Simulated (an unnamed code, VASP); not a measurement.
## Ti2O: VASP beside the unnamed code

```
Ti O
1.0
    -1.47572   -2.55602    0.00000
     1.47572   -2.55602    0.00000
     0.00000    0.00000   11.62801
Ti O
4 2
Direct
  0.33333 0.33333 0.73232
  0.33333 0.33333 0.31832
  0.66667 0.66667 0.09568
  0.66667 0.66667 0.50968
  0.00000 0.00000 0.20700
  0.00000 0.00000 0.62100
```

Alike in both runs: task single point; functional r2SCAN; k mesh 18 × 18 × 5; occupations gaussian, width 0.15 eV; no spin polarisation.

|  | VASP | unnamed code |
| --- | --- | --- |
| version | VASP 6.6.1 | unnamed code |
| potentials or method | VASP PAW PBE potentials, release 64 (Ti_sv, O) | scalar-relativistic, plane waves, PAW |
| plane-wave cutoff (eV) | 520 | 500 |
| valence electrons in the cell | 60 | 60 |

The unnamed code gave:

```
gap on the k mesh at the Fermi level (eV)                     : none
pressure (GPa)                                                : -5.1
traceless stress, the component that is largest in VASP (GPa) : -0.24
rms of the force components (eV/Å)                            : 0.293
```

**Question.** What did VASP give for the same quantities?

**Answer.** gap on the k mesh at the Fermi level (eV): none; pressure (GPa): -4.3; traceless stress, the component that is largest in VASP (GPa): -0.31; rms of the force components (eV/Å): 0.315.

VASP's potentials were made for PBE, not for r2SCAN. Atom by atom the forces differ by 0.034 eV/Å (rms over components). A gap of «none» marks a metal or a gap that the smearing closes.

Run times:

- unnamed code: 44 s of wall time on 2 threads of a virtual AMD Turin (Zen 5), started by `dft run input.yaml --threads 2 --pin off --max-ram 5120MiB --backend cpu --events-out ev --progress --plain --runs-dir out`.

Each time is that of a single run on a shared host, so it is rough. A run may also have computed things that aren't shown. The unnamed code was a development build.
